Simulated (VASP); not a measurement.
A run of VASP 6.6.1 is set up as follows.

The input INCAR:

```
SYSTEM = Ta9CN9
PREC = Accurate
ENCUT = 520
EDIFF = 1E-7
ISMEAR = -1
SIGMA = 0.05
LREAL = Auto
LASPH = .True.
NELM = 150
ALGO = Normal
ISIF = 2
LWAVE = .False.
LCHARG = .True.
ISPIN = 2
MAGMOM = 0 0 0 0 0 0 0 0 0 0 0 0 0 0 0 0 0 0 0
LORBIT = 11
LMAXMIX = 4
GGA = PE
LELF = .True.
LVHAR = .True.
NBANDS = 93
```

File KPOINTS:

```
Automatic mesh
0
Gamma
  2 2 1
  0 0 0
```

POSCAR

```
Ta9CN9
1.0
    5.9558660000      0.0000000000      0.0000000000
   -0.8437540000      5.8957960000      0.0000000000
    0.0000000000      0.0000000000     17.8457810000
Ta N C
9 9 1
Direct
    0.2279086649      0.5489674337      0.1143967866
    0.5693487723      0.2055871675      0.1190589529
    0.0000000000      0.0000000000      0.0560356535
    0.9543275712      0.2795212046      0.2290009050
    0.2869519805      0.9285260209      0.2271573320
    0.7639631126      0.7282477209      0.1595222983
    0.6872398175      1.0167753430      0.3282792723
    0.9886890394      0.6769738980      0.3271697663
    0.4642266883      0.4582756934      0.2966975780
    0.3010725879      0.9383635390      0.0972610837
    0.5475043784      0.5475087673      0.0793128639
    0.9365744376      0.3227384394      0.1035426805
    0.0588356883      0.6413213754      0.2160454619
    0.3311006105      0.2896470638      0.2110638924
    0.6524334088      0.0135181068      0.2108901818
    0.7736554081      0.3544729160      0.3334569667
    1.0075635226      0.9915370206      0.2930328463
    0.3704790869      0.7695652970      0.3293551568
    0.2833757295      0.6043797988      0.3812385684
```

Potentials or basis: VASP PAW PBE potentials, release 64 (Ta_pv, N, C).

Launch:

```bash
$ cat potpaw_PBE.64/Ta_pv/POTCAR potpaw_PBE.64/N/POTCAR potpaw_PBE.64/C/POTCAR > POTCAR
$ mpirun -np 1 vasp_std > vasp.out
```

Estimate the net moment.

0.00 μB per cell.

Estimate the largest force.

3.286 eV/Å.

Estimate the band gap on the k mesh.

zero (filled and empty bands overlap).

Forces on the atoms (eV/Å):
```
Ta   1.028  1.165  1.206
Ta  -0.035  1.914 -0.026
Ta   1.557  1.180  2.459
Ta   0.579 -0.585 -1.538
Ta   0.650  1.858 -0.785
Ta  -1.409 -0.106 -0.334
Ta  -1.129 -1.939 -0.463
Ta  -0.388 -2.316  1.645
Ta   2.666  1.217  0.558
N   -0.989 -0.434  0.134
N    0.487 -0.870  1.125
N    0.144 -2.392 -0.326
N   -1.330 -1.666 -1.805
N   -1.892 -0.493 -2.641
N    0.111 -0.185  0.334
N   -0.399  0.524 -0.324
N    0.355  2.325  0.802
N    0.651  1.648 -0.516
C   -0.658 -0.846  0.494
```

Caveat: the k points lie up to 0.53 Å⁻¹ apart; there is no dipole correction, which matters where the two faces differ; spin-orbit coupling is left out, which moves the levels of the heavy elements.

The PBE single point behind this (19 atoms in its input) took 53 min on one MPI rank of virtual AMD Turin. The host was shared with other jobs, which can slow a run.
